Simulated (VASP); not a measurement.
# Te2W in VASP: single point with PBEsol+D3(BJ)

Aim: the single point of Te2W with PBEsol+D3(BJ).

Everything below comes from runs of VASP 6.6.1. Logs are shortened: lines on timing, memory, paths and dates and some standing lists are left out, and cuts for length are marked.

### Step 1. The cell of the first run

The cell holds a slab with vacuum, 3 atoms: a = 3.450 Å, b = 3.450 Å, c = 24.700 Å, α = 90.00°, β = 90.00°, γ = 120.00°.

### Step 2. Single point, PBEsol+D3(BJ)

Input file INCAR:

```
  ALGO = Normal
  DIPOL = 0.5 0.5 0.385
  EDIFF = 1E-6
  ENCUT = 400
  GGA = PS
  GGA_COMPAT = False
  IDIPOL = 3
  ISIF = 2
  ISMEAR = 0
  IVDW = 12
  LASPH = True
  LCHARG = False
  LDIPOL = True
  LREAL = False
  LWAVE = False
  NBANDS = 20
  NELM = 120
  NELMDL = -8
  PREC = Accurate
  SIGMA = 0.04
```

Input file KPOINTS:

```
k-points
0
Gamma
  12 12 1
```

Input file POSCAR:

```
Te2W
1.0
    3.4500127842      0.0000000000      0.0000000000
   -1.7250063921      2.9877987146      0.0000000000
    0.0000000000      0.0000000000     24.7000000000
Te W
2 1
Direct
    0.6666666667      0.3333333333      0.3110190961
    0.6666666667      0.3333333333      0.4588602826
    0.3333333333      0.6666666667      0.3848528955
```

Potentials or basis: VASP PAW PBE potentials, release 64 (Te, W_sv).

Command:

```
cat potpaw_PBE.64/Te/POTCAR potpaw_PBE.64/W_sv/POTCAR > POTCAR
mpirun -np 1 vasp_std > vasp.out
```

OUTCAR:

```text
EDIFF = 1E-6
   ENCUT = 400
   GGA = PS
   ISIF = 2
   ISMEAR = 0
   IVDW = 12
   LASPH = True
   LREAL = False
   NELM = 120
   NELMDL = -8
   PREC = Accurate
 IVDW          = 12

 ion  position               nearest neighbor table
   1  0.667  0.333  0.311-   3 2.70   3 2.70   3 2.70   2 3.65
   2  0.667  0.333  0.459-   3 2.70   3 2.70   3 2.70   1 3.65
   3  0.333  0.667  0.385-   1 2.70   1 2.70   1 2.70   2 2.70   2 2.70   2 2.70

  LATTYP: Found a hexagonal cell.
 ALAT       =     3.4500127842
 C/A-ratio  =     7.1593937603

  Lattice vectors:

 A1 = (   3.4500127842,   0.0000000000,   0.0000000000)
 A2 = (  -1.7250063921,   2.9877987146,   0.0000000000)
 A3 = (   0.0000000000,   0.0000000000,  24.7000000000)

Analysis of symmetry for initial positions (statically):
=====================================================================
 Subroutine PRICEL returns:
 Original cell was already a primitive cell.

 Routine SETGRP: Setting up the symmetry group for a
 hexagonal supercell.

 Subroutine GETGRP returns: Found  6 space group operations
 (whereof  6 operations were pure point group operations)
 out of a pool of 24 trial point group operations.

The static configuration has the point symmetry C_3v.

Analysis of symmetry for dynamics (positions and initial velocities):
=====================================================================
 Subroutine PRICEL returns:
 Original cell was already a primitive cell.

 Routine SETGRP: Setting up the symmetry group for a
 hexagonal supercell.

 Subroutine GETGRP returns: Found  6 space group operations
 (whereof  6 operations were pure point group operations)
 out of a pool of 24 trial point group operations.

The dynamic configuration has the point symmetry C_3v.

 Subroutine INISYM returns: Found  6 space group operations
 (whereof  6 operations are pure point group operations),
 and found     1 'primitive' translations

----------------------------------------------------------------------------------------

                                     Primitive cell

  volume of cell :     254.6062

  direct lattice vectors                    reciprocal lattice vectors
     3.450012784  0.000000000  0.000000000     0.289853998  0.167347284  0.000000000
    -1.725006392  2.987798715  0.000000000     0.000000000  0.334694568  0.000000000
     0.000000000  0.000000000 24.700000000     0.000000000  0.000000000  0.040485830

  length of vectors
     3.450012784  3.450012784 24.700000000     0.334694568  0.334694568  0.040485830

  position of ions in fractional coordinates (direct lattice)
     0.666666667  0.333333333  0.311019096
     0.666666667  0.333333333  0.458860283
     0.333333333  0.666666667  0.384852896

  ion indices of the primitive-cell ions
   primitive index   ion index
                 1           1
                 2           2
                 3           3

----------------------------------------------------------------------------------------

 KPOINTS: k-points

Automatic generation of k-mesh.
 Grid dimensions read from file:
 generate k-points for:   12   12    1

 Generating k-lattice:

  Cartesian coordinates                     Fractional coordinates (reciprocal lattice)
     0.024154500  0.013945607  0.000000000     0.083333333 -0.000000000  0.000000000
     0.000000000  0.027891214  0.000000000     0.000000000  0.083333333  0.000000000
     0.000000000  0.000000000  0.040485830     0.000000000  0.000000000  1.000000000

  Length of vectors
     0.027891214  0.027891214  0.040485830

  Shift w.r.t. Gamma in fractional coordinates (k-lattice)
     0.000000000  0.000000000  0.000000000

 Subroutine IBZKPT returns following result:
 ===========================================

 Found     19 irreducible k-points:

 Following reciprocal coordinates:
            Coordinates               Weight
  0.000000  0.000000  0.000000      1.000000
  0.083333 -0.000000  0.000000      6.000000
  0.166667 -0.000000  0.000000      6.000000
  0.250000 -0.000000  0.000000      6.000000
  0.333333  0.000000  0.000000      6.000000
  0.416667  0.000000  0.000000      6.000000
[... 11 lines left out ...]
  0.333333  0.250000  0.000000     12.000000
  0.333333  0.333333  0.000000      2.000000
   k-points           NKPTS =     19   k-points in BZ     NKDIM =     19   number of bands    NBANDS=     20
   number of dos      NEDOS =    301   number of ions     NIONS =      3
   total plane-waves  NPLWV =  93312
   dimension x,y,z NGX =    24 NGY =   24 NGZ =  162
   dimension x,y,z NGXF=    48 NGYF=   48 NGZF=  324
   ions per type =               2   1
   NGX,Y,Z   is equivalent  to a cutoff of  11.56, 11.56, 10.90 a.u.
   NGXF,Y,Z  is equivalent  to a cutoff of  23.13, 23.13, 21.81 a.u.
 SYSTEM =  unknown system
   PREC   = accura    normal or accurate (medium, high low for compatibility)
   ISTART =      0    job   : 0-new  1-cont  2-samecut
   ICHARG =      2    charge: 1-file 2-atom 10-const
   ISPIN  =      1    spin polarized calculation?
   LNONCOLLINEAR =      F non collinear calculations
   LSORBIT =      F    spin-orbit coupling
   LASPH  =      T    aspherical Exc in radial PAW
   ENCUT  =  400.0 eV  29.40 Ry    5.42 a.u.   5.63  5.63 40.28*2*pi/ulx,y,z
   NELM   =    120;   NELMIN=  2; NELMDL= -8     # of ELM steps
   EDIFF  = 0.1E-05   stopping-criterion for ELM
   LREAL  =      F    real-space projection
   EDIFFG = 0.1E-04   stopping-criterion for IOM
   NSW    =      0    number of steps for IOM
   IBRION =     -1    ionic relax: 0-MD 1-quasi-New 2-CG
   NFREE  =      0    steps in history (QN), initial steepest desc. (CG)
   ISIF   =      2    stress and relaxation
   ISYM   =      2    0-nonsym 1-usesym 2-fastsym
   POTIM  = 0.5000    time-step for ionic-motion
   TEBEG  =    0.0;   TEEND  =   0.0 temperature during run
   PSTRESS=    0.0 pullay stress
   NELECT =      26.0000    total number of electrons
   NUPDOWN=      -1.0000    fix difference up-down
   EMIN   =  10.00;   EMAX   =-10.00  energy-range for DOS
   EFERMI =   0.00;   METHOD = LEGACY
   ISMEAR =     0;   SIGMA  =   0.04  broadening in eV -4-tet -1-fermi 0-gaus
   EFERMI_NEDOS =   21; number of points for ismear=-14 and -15
   IALGO  =     38    algorithm
   IMIX   =      4    mixing-type and parameters
     AMIX     =   0.40;   BMIX     =  1.00
     AMIX_MAG =   1.60;   BMIX_MAG =  1.00
  volume/ion in A,a.u.               =      84.87       572.72
  Fermi-wavevector in a.u.,A,eV,Ry     =   0.765202  1.446023  7.966682  0.585535
  Thomas-Fermi vector in A             =   1.865271
   LORBIT       =      0    0 simple, 1 ext, 2 COOP (PROOUT), +10 PAW based schemes
   GGA     = PS    functional components
   LHFCALC =     F    Hartree Fock is set to
   AEXX    =    0.0000 exact exchange contribution
   IVDW    =    12    specifies the selected vdW correction
   LEPSILON=     F    determine dielectric tensor
   LRPA    =     F    only Hartree local field effects (RPA)
 non-spin polarized calculation
 Gauss-broadening in eV      SIGMA  =   0.04
  energy-cutoff  :      400.00
  volume of cell :      254.61
 maximum number of plane-waves:      4662
 NGX is ok and might be reduce to    24
   NGX = 11   NGY = 11   NGZ = 81

 dipolmoment           0.000000      0.000000      0.000004 electrons x Angstroem

 number of electron      25.9999998 magnetization

 dipolmoment           0.000000      0.000000     -0.000308 electrons x Angstroem

 Free energy of the ion-electron system (eV)
  ---------------------------------------------------
  ext. energy  EPLUGINS =         0.00000000
  ---------------------------------------------------
  free energy    TOTEN  =       -21.02201401 eV

  energy without entropy =      -21.02201401  energy(sigma->0) =      -21.02201401

 E-fermi :  -0.8095     XC(G=0):  -3.5199

 val. band max:       -1.0383877837   @ k =   0.3333   0.3333   0.0000
 cond. band min:       0.2767237429   @ k =   0.1667   0.1667   0.0000
 fundamental gap:      1.3151115265
 Fermi energy:        -0.8094993116

 k-point     1 :       0.0000    0.0000    0.0000
  band No.  band energies     occupation
      1     -74.8179      2.00000
      2     -39.0937      2.00000
      3     -38.9755      2.00000
      4     -38.9755      2.00000
      5     -14.4087      2.00000
      6     -13.2214      2.00000
[... 12 lines left out ...]
     19       3.3144      0.00000
     20       3.8273      0.00000

 k-point     2 :       0.0833   -0.0000    0.0000
  band No.  band energies     occupation
      1     -74.8176      2.00000
      2     -39.0918      2.00000
      3     -38.9849      2.00000
      4     -38.9777      2.00000
      5     -14.2966      2.00000
      6     -13.1469      2.00000
[... 12 lines left out ...]
     19       3.4421      0.00000
     20       3.9656      0.00000

 k-point     3 :       0.1667   -0.0000    0.0000
  band No.  band energies     occupation
      1     -74.8166      2.00000
      2     -39.0866      2.00000
      3     -39.0103      2.00000
      4     -38.9838      2.00000
      5     -13.9692      2.00000
      6     -12.9298      2.00000
[... 12 lines left out ...]
     19       3.8072      0.00000
     20       4.3061      0.00000

 k-point     4 :       0.2500   -0.0000    0.0000
  band No.  band energies     occupation
      1     -74.8154      2.00000
      2     -39.0795      2.00000
      3     -39.0448      2.00000
      4     -38.9920      2.00000
      5     -13.4572      2.00000
      6     -12.5934      2.00000
[... 314 lines left out ...]
 k-point    18 :       0.3333    0.2500    0.0000
  band No.  band energies     occupation
      1     -74.8123      2.00000
      2     -39.0895      2.00000
      3     -39.0627      2.00000
      4     -39.0480      2.00000
      5     -11.6881      2.00000
      6     -11.4817      2.00000
[... 12 lines left out ...]
     19       4.7213      0.00000
     20       5.9883      0.00000

 k-point    19 :       0.3333    0.3333    0.0000
  band No.  band energies     occupation
      1     -74.8122      2.00000
      2     -39.0790      2.00000
      3     -39.0643      2.00000
      4     -39.0618      2.00000
      5     -11.5558      2.00000
      6     -11.3980      2.00000
[... 12 lines left out ...]
     19       4.1231      0.00000
     20       6.0435      0.00000

------------------------ aborting loop because EDIFF is reached ----------------------------------------

 vacuum level on the upper side and lower side of the slab       (xc-potential included)        -0.011        -0.005

 Edisp (eV)   -1.08178

 E8    (eV) :    -0.7789

  FORCE on cell =-STRESS in cart. coord.  units (eV):
  Direction    XX          YY          ZZ          XY          YZ          ZX
  --------------------------------------------------------------------------------------
  -------------------------------------------------------------------------------------
  Total       0.01887     0.01887     0.01597     0.00000     0.00000     0.00000
  in kB       0.11877     0.11877     0.10049     0.00000     0.00000     0.00000
  external pressure =        0.11 kB  Pullay stress =        0.00 kB

 VOLUME and BASIS-vectors are now :
 -----------------------------------------------------------------------------
  energy-cutoff  :      400.00
  volume of cell :      254.61
      direct lattice vectors                 reciprocal lattice vectors
     3.450012784  0.000000000  0.000000000     0.289853998  0.167347284  0.000000000
    -1.725006392  2.987798715  0.000000000     0.000000000  0.334694568  0.000000000
     0.000000000  0.000000000 24.700000000     0.000000000  0.000000000  0.040485830

 POSITION                                       TOTAL-FORCE (eV/Angst)
 -----------------------------------------------------------------------------------
      1.72501      0.99593      7.68217        -0.000000     -0.000000     -0.037553
      1.72501      0.99593     11.33385         0.000000     -0.000000     -0.015546
     -0.00000      1.99187      9.50587         0.000000      0.000000      0.053100
 -----------------------------------------------------------------------------------
    total drift:                                0.000000     -0.000000      0.000251

  FREE ENERGIE OF THE ION-ELECTRON SYSTEM (eV)
  ---------------------------------------------------
  free  energy   TOTEN  =       -22.1037939580 eV

  energy  without entropy=      -22.1037939580  energy(sigma->0) =      -22.10379396

 vacuum level on the upper side and lower side of the slab         3.671         3.676
```

It took 1.7 min on 1 thread of AMD EPYC 7R43 (Zen 3), shared host; peak memory 0.28 GiB.

Results:

```yaml
Free_energy: -22.1038 eV
Largest_force: 0.053 eV/Å
Band_gap_on_the_k_mesh: 1.32 eV (least direct gap 1.36 eV)
Dispersion_energy_per_atom: -0.361 eV
```

Forces in eV/Å, atoms in the order of the input:
```
Te   0.000  0.000 -0.038
Te   0.000  0.000 -0.016
W    0.000  0.000  0.053
```

Caveat: the PAW data sets were made with another functional, which shifts forces and pressure a little; spin-orbit coupling is left out, which moves the levels of the heavy elements.
